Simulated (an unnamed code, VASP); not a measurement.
Two plane-wave programs on Bi

INCAR

```
  PREC = Accurate
  ENCUT = 520
  EDIFF = 1E-6
  ISMEAR = 1
  SIGMA = 0.2
  LREAL = False
  LASPH = True
  NELM = 100
  ALGO = Normal
  ISIF = 2
  LWAVE = False
  LCHARG = False
  LDIPOL = True
  IDIPOL = 3
  DIPOL = 0.5 0.5 0.324
  GGA = PE
  NBANDS = 38
```

Contents of KPOINTS:

```
regular mesh
0
Gamma
  4 4 1
```

File POSCAR:

```
Bi
1.0
    5.1182504689      0.0000000000      0.0000000000
    0.0000000000      4.5196968759      0.0000000000
    0.0000000000      0.0000000000     29.3597916812
Bi
4
Direct
    0.0480844891      0.0000000000      0.3738669590
    0.4519155109      0.5000000000      0.3738669590
    0.5480844891      0.5000000000      0.2732765973
    0.9519155109      0.0000000000      0.2732765973
```

Input for the unnamed code:

```yaml
crystal:
  lattice:
    - [5.1182504689, 0.0, 0.0]
    - [0.0, 4.5196968759, 0.0]
    - [0.0, 0.0, 29.3597916812]
  atoms:
    - { symbol: Bi, position: [0.0480844891, 0.0, 0.373866959] }
    - { symbol: Bi, position: [0.4519155109, 0.5, 0.373866959] }
    - { symbol: Bi, position: [0.5480844891, 0.5, 0.2732765973] }
    - { symbol: Bi, position: [0.9519155109, 0.0, 0.2732765973] }
  periodic: [true, true, false]
kpoints:
  mp_grid: { grid: [4, 4, 1] }
hamiltonian:
  xc: pbe
scf:
  occupations: { method: cold, width: 0.2 }
  n_extra_bands: 5
output:
  forces: true
  stress: true
  eigenvalues: true
```

Alike in both runs: task single point; functional PBE; k mesh 4 × 4 × 1; no spin polarisation.

|  | VASP | unnamed code |
| --- | --- | --- |
| version | VASP 6.6.1 | unnamed code |
| potentials or method | VASP PAW PBE potentials, release 64 (Bi_d) | plane waves |
| plane-wave cutoff (eV) | 520 | 420 |
| occupations | methfessel-paxton of order 1, width 0.2 eV | cold, width 0.2 eV |
| valence electrons in the cell | 60 | 60 |

```csv
,VASP,unnamed code,unnamed code less VASP
rms of the force components (eV/Å),0.096,0.092,-0.0044
```

Atom by atom the forces differ by 0.004 eV/Å (rms over components). The unnamed code's warnings: smearing energy in gap.

Neither program's run includes spin-orbit coupling.

Time and hardware:

|  | unnamed code | VASP |
| --- | --- | --- |
| wall time | 8.2 s | not given |
| run on | 4 threads | 1 core |
| processor | Arm Neoverse N1 | Intel Xeon 6975P-C (Granite Rapids) |
| launch command | `dft run input.yaml --threads 4 --pin off --max-ram 4608MiB --backend cpu --events-out ev --progress --plain --runs-dir out` | `mpirun -np 1 vasp_std > vasp.out` |

Each time is that of a single run on a host shared with other jobs, which can slow it. A run may also have computed things that aren't shown. The unnamed code was a development build.
